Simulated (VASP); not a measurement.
# Bi (R-3m) in VASP: single point with PBE+D3(BJ)

Aim: the single point of Bi with PBE+D3(BJ).

All numbers are computed with VASP 6.6.1; they aren't measurements. Logs are shortened: lines on timing, memory, paths and dates and some standing lists are left out, and cuts for length are marked.

### Step 1. The cell of the first run

It takes space group R-3m (No. 166, trigonal). Conventional cell: a = 4.535 Å, b = 4.535 Å, c = 11.645 Å, α = 90.00°, β = 90.00°, γ = 120.00°. Bi (site symmetry 3m) has 6 Bi at 3.09 to 3.45 Å within 4.1 Å.

### Step 2. Single point, PBE+D3(BJ), non-collinear spin, zero start, spin-orbit coupling

Input file INCAR:

```
SYSTEM = Bi
  PREC = Accurate
  ENCUT = 500
  EDIFF = 1E-6
  ISMEAR = 0
  SIGMA = 0.1
  LREAL = .FALSE.
  LASPH = .TRUE.
  NELM = 200
  ALGO = Normal
  ISIF = 2
  LWAVE = .FALSE.
  LCHARG = .TRUE.
  MAGMOM = 0 0 0 0 0 0
  LORBIT = 11
  LSORBIT = .TRUE.
  GGA_COMPAT = .FALSE.
  LORBMOM = .TRUE.
  GGA = PE
  IVDW = 12
  LVHAR = .TRUE.
  NBANDS = 42
  KPAR = 4
```

Input file KPOINTS:

```
regular mesh
0
G
  12 12 12
  0 0 0
```

Input file POSCAR:

```
Bi
1.0
    2.2673427630      1.3090509546      3.8817323445
   -2.2673427630      1.3090509546      3.8817323445
    0.0000000000     -2.6181019092      3.8817323445
Bi
2
Direct
    0.2371283427      0.2371283427      0.2371283427
    0.7628716573      0.7628716573      0.7628716573
```

Potentials or basis: VASP PAW PBE potentials, release 64 (Bi_d).

The run is started by

```console
> cat potpaw_PBE.64/Bi_d/POTCAR > POTCAR
> mpirun -np 4 vasp_ncl > vasp.out
```

OUTCAR:

```text
SYSTEM = Bi
   PREC = Accurate
   ENCUT = 500
   EDIFF = 1E-6
   ISMEAR = 0
   LREAL = .FALSE.
   LASPH = .TRUE.
   NELM = 200
   ISIF = 2
   LORBIT = 11
   LSORBIT = .TRUE.
   GGA = PE
   IVDW = 12
 IVDW          = 12

 ion  position               nearest neighbor table
   1  0.237  0.237  0.237-   2 3.09   2 3.09   2 3.09   2 3.45   2 3.45   2 3.45
   2  0.763  0.763  0.763-   1 3.09   1 3.09   1 3.09   1 3.45   1 3.45   1 3.45

  LATTYP: Found a trigonal (rhomboedric) cell.
 ALAT       =     4.6821259702
 COS(alpha) =     0.5309942515

  Lattice vectors:

 A1 = (   2.2673427630,   1.3090509546,   3.8817323445)
 A2 = (  -2.2673427630,   1.3090509546,   3.8817323445)
 A3 = (   0.0000000000,  -2.6181019092,   3.8817323445)

Analysis of symmetry for initial positions (statically):
=====================================================================
 Subroutine PRICEL returns:
 Original cell was already a primitive cell.

 Routine SETGRP: Setting up the symmetry group for a
 trigonal (rhombohedral) supercell.

 Subroutine GETGRP returns: Found 12 space group operations
 (whereof 12 operations were pure point group operations)
 out of a pool of 12 trial point group operations.

The static configuration has the point symmetry D_3d.

Analysis of symmetry for dynamics (positions and initial velocities):
=====================================================================
 Subroutine PRICEL returns:
 Original cell was already a primitive cell.

 Routine SETGRP: Setting up the symmetry group for a
 trigonal (rhombohedral) supercell.

 Subroutine GETGRP returns: Found 12 space group operations
 (whereof 12 operations were pure point group operations)
 out of a pool of 12 trial point group operations.

The dynamic configuration has the point symmetry D_3d.

Analysis of structural, dynamic, and magnetic symmetry:
=====================================================================
 Subroutine PRICEL returns:
 Original cell was already a primitive cell.

 Routine SETGRP: Setting up the symmetry group for a
 trigonal (rhombohedral) supercell.

 Subroutine GETGRP returns: Found 12 space group operations
 (whereof 12 operations were pure point group operations)
 out of a pool of 12 trial point group operations.

The overall configuration has the point symmetry D_3d.

 Subroutine INISYM returns: Found 12 space group operations
 (whereof 12 operations are pure point group operations),
 and found     1 'primitive' translations

----------------------------------------------------------------------------------------

                                     Primitive cell

  volume of cell :      69.1275

  direct lattice vectors                    reciprocal lattice vectors
     2.267342763  1.309050955  3.881732345     0.220522458  0.127318701  0.085872313
    -2.267342763  1.309050955  3.881732345    -0.220522458  0.127318701  0.085872313
     0.000000000 -2.618101909  3.881732345     0.000000000 -0.254637401  0.085872313

  length of vectors
     4.682125970  4.682125970  4.682125970     0.268727111  0.268727111  0.268727111

  position of ions in fractional coordinates (direct lattice)
     0.237128343  0.237128343  0.237128343
     0.762871657  0.762871657  0.762871657

  ion indices of the primitive-cell ions
   primitive index   ion index
                 1           1
                 2           2

----------------------------------------------------------------------------------------

 KPOINTS: regular mesh

Automatic generation of k-mesh.
 Grid dimensions read from file:
 generate k-points for:   12   12   12
[... 97 lines left out ...]
  volume of cell :       69.13
 maximum number of plane-waves:      3556
 NGX is ok and might be reduce to    36

 number of electron      30.0000000 magnetization       0.0000000      0.0000000      0.0000000

 number of electron      30.0000001 magnetization       0.0000000     -0.0000000     -0.0000000

 number of electron      30.0000001 magnetization       0.0000000      0.0000000     -0.0000000

 Free energy of the ion-electron system (eV)
  ---------------------------------------------------
  ext. energy  EPLUGINS =         0.00000000
  ---------------------------------------------------
  free energy    TOTEN  =        -9.36101543 eV

  energy without entropy =       -9.36051496  energy(sigma->0) =       -9.36076520

 E-fermi :   6.5268     XC(G=0):  -9.5936

 val. band max:        6.4330356751   @ k =   0.5000  -0.0000   0.0000
 cond. band min:       6.5297559683   @ k =   0.5000  -0.0000   0.0000
 fundamental gap:      0.0967202932
 Fermi energy:         6.5268297637

 k-point     1 :       0.0000    0.0000    0.0000
  band No.  band energies     occupation
      1     -17.8146      1.00000
      2     -17.8146      1.00000
      3     -17.8081      1.00000
      4     -17.8081      1.00000
      5     -17.7440      1.00000
      6     -17.7440      1.00000
[... 1069 lines left out ...]
     41      14.5830      0.00000
     42      14.5830      0.00000

 [... further k-points ...]

------------------------ aborting loop because EDIFF is reached ----------------------------------------

 Edisp (eV)   -0.92399

 E8    (eV) :    -0.4591

  FORCE on cell =-STRESS in cart. coord.  units (eV):
  Direction    XX          YY          ZZ          XY          YZ          ZX
  --------------------------------------------------------------------------------------
  -------------------------------------------------------------------------------------
  Total       0.40706     0.40706     0.34498     0.00000    -0.00000     0.00000
  in kB       9.43446     9.43446     7.99568     0.00000    -0.00000     0.00000
  external pressure =        8.95 kB  Pullay stress =        0.00 kB

 VOLUME and BASIS-vectors are now :
 -----------------------------------------------------------------------------
  energy-cutoff  :      500.00
  volume of cell :       69.13
      direct lattice vectors                 reciprocal lattice vectors
     2.267342763  1.309050955  3.881732345     0.220522458  0.127318701  0.085872313
    -2.267342763  1.309050955  3.881732345    -0.220522458  0.127318701  0.085872313
     0.000000000 -2.618101909  3.881732345     0.000000000 -0.254637401  0.085872313

 POSITION                                       TOTAL-FORCE (eV/Angst)
 -----------------------------------------------------------------------------------
      0.00000      0.00000      2.76141         0.000000      0.000000     -0.017125
      0.00000      0.00000      8.88379         0.000000      0.000000      0.017125
 -----------------------------------------------------------------------------------
    total drift:                                0.000000      0.000000     -0.000000

  FREE ENERGIE OF THE ION-ELECTRON SYSTEM (eV)
  ---------------------------------------------------
  free  energy   TOTEN  =       -10.2850007912 eV

  energy  without entropy=      -10.2845003130  energy(sigma->0) =      -10.28475055

 orbital moment (x)

 # of ion     p       d       tot
 ----------------------------------------
  1        -0.000  -0.000  -0.000
  2        -0.000  -0.000  -0.000
 ----------------------------------------
           -0.000  -0.000  -0.000

 orbital moment (y)

 # of ion     p       d       tot
 ----------------------------------------
  1        -0.000   0.000  -0.000
  2         0.000   0.000   0.000
 ----------------------------------------
           -0.000   0.000  -0.000

 orbital moment (z)

 # of ion     p       d       tot
 ----------------------------------------
  1         0.000   0.000   0.000
  2         0.000   0.000   0.000
 ----------------------------------------
            0.000   0.000   0.000

 Spin-Orbit-Coupling matrix elements

 Ion:    1  E_soc:     -1.6945210
 l=   1
     0.0000000    -0.2167859    -0.2173254
    -0.2167859     0.0000000    -0.2167859
    -0.2173254    -0.2167859     0.0000000
 l=   2
     0.0000000    -0.0130549     0.0000000    -0.0130549    -0.0524074
    -0.0130549     0.0000000    -0.0393565    -0.0130233    -0.0130549
     0.0000000    -0.0393565     0.0000000    -0.0393565     0.0000000
    -0.0130549    -0.0130233    -0.0393565     0.0000000    -0.0130549
    -0.0524074    -0.0130549     0.0000000    -0.0130549     0.0000000
 l=   3
     0.0000000     0.0000000     0.0000000     0.0000000     0.0000000     0.0000000     0.0000000
     0.0000000     0.0000000     0.0000000     0.0000000     0.0000000     0.0000000     0.0000000
     0.0000000     0.0000000     0.0000000     0.0000000     0.0000000     0.0000000     0.0000000
     0.0000000     0.0000000     0.0000000     0.0000000     0.0000000     0.0000000     0.0000000
     0.0000000     0.0000000     0.0000000     0.0000000     0.0000000     0.0000000     0.0000000
     0.0000000     0.0000000     0.0000000     0.0000000     0.0000000     0.0000000     0.0000000
     0.0000000     0.0000000     0.0000000     0.0000000     0.0000000     0.0000000     0.0000000

 Ion:    2  E_soc:     -1.6945210
 l=   1
     0.0000000    -0.2167859    -0.2173254
    -0.2167859     0.0000000    -0.2167859
    -0.2173254    -0.2167859     0.0000000
 l=   2
     0.0000000    -0.0130549     0.0000000    -0.0130549    -0.0524074
    -0.0130549     0.0000000    -0.0393565    -0.0130233    -0.0130549
     0.0000000    -0.0393565     0.0000000    -0.0393565     0.0000000
    -0.0130549    -0.0130233    -0.0393565     0.0000000    -0.0130549
    -0.0524074    -0.0130549     0.0000000    -0.0130549     0.0000000
 l=   3
     0.0000000     0.0000000     0.0000000     0.0000000     0.0000000     0.0000000     0.0000000
     0.0000000     0.0000000     0.0000000     0.0000000     0.0000000     0.0000000     0.0000000
     0.0000000     0.0000000     0.0000000     0.0000000     0.0000000     0.0000000     0.0000000
     0.0000000     0.0000000     0.0000000     0.0000000     0.0000000     0.0000000     0.0000000
     0.0000000     0.0000000     0.0000000     0.0000000     0.0000000     0.0000000     0.0000000
     0.0000000     0.0000000     0.0000000     0.0000000     0.0000000     0.0000000     0.0000000
     0.0000000     0.0000000     0.0000000     0.0000000     0.0000000     0.0000000     0.0000000

 total charge

# of ion       s       p       d       tot
------------------------------------------
    1        1.528   1.368   9.915  12.810
    2        1.528   1.368   9.915  12.810
--------------------------------------------------
tot          3.055   2.735  19.830  25.621

 magnetization (x)

# of ion       s       p       d       tot
------------------------------------------
    1        0.000   0.000   0.000   0.000
    2        0.000   0.000   0.000   0.000
--------------------------------------------------
tot          0.000   0.000   0.000   0.000

 magnetization (y)

# of ion       s       p       d       tot
------------------------------------------
    1        0.000   0.000   0.000   0.000
    2        0.000   0.000   0.000   0.000
--------------------------------------------------
tot          0.000   0.000   0.000   0.000

 magnetization (z)

# of ion       s       p       d       tot
------------------------------------------
    1        0.000   0.000   0.000   0.000
    2        0.000   0.000   0.000   0.000
--------------------------------------------------
tot          0.000   0.000   0.000   0.000
```

Run time: 7.5 min. Hardware: 4 MPI ranks of Oxide Virtual Turin-like, shared host; peak memory 0.89 GiB.

What came out:

```
Free energy                                           : -10.2850 eV
Pressure                                              : 0.9 GPa
Largest force                                         : 0.017 eV/Å
Net moment                                            : 0.00 μB per cell
Valence electrons inside the program's atomic spheres : Bi 12.81
Dispersion energy per atom                            : -0.462 eV
```

Forces in eV/Å, atoms in the order of the input:
```
Bi   0.000  0.000 -0.017
Bi   0.000  0.000  0.017
```

Stress tensor (GPa, compression positive):
```
0.94 0.00 0.00
0.00 0.94 0.00
0.00 0.00 0.80
```

Moments on the atoms (μB; x, y, z):
```
Bi  0.00 0.00 0.00
Bi  0.00 0.00 0.00
```
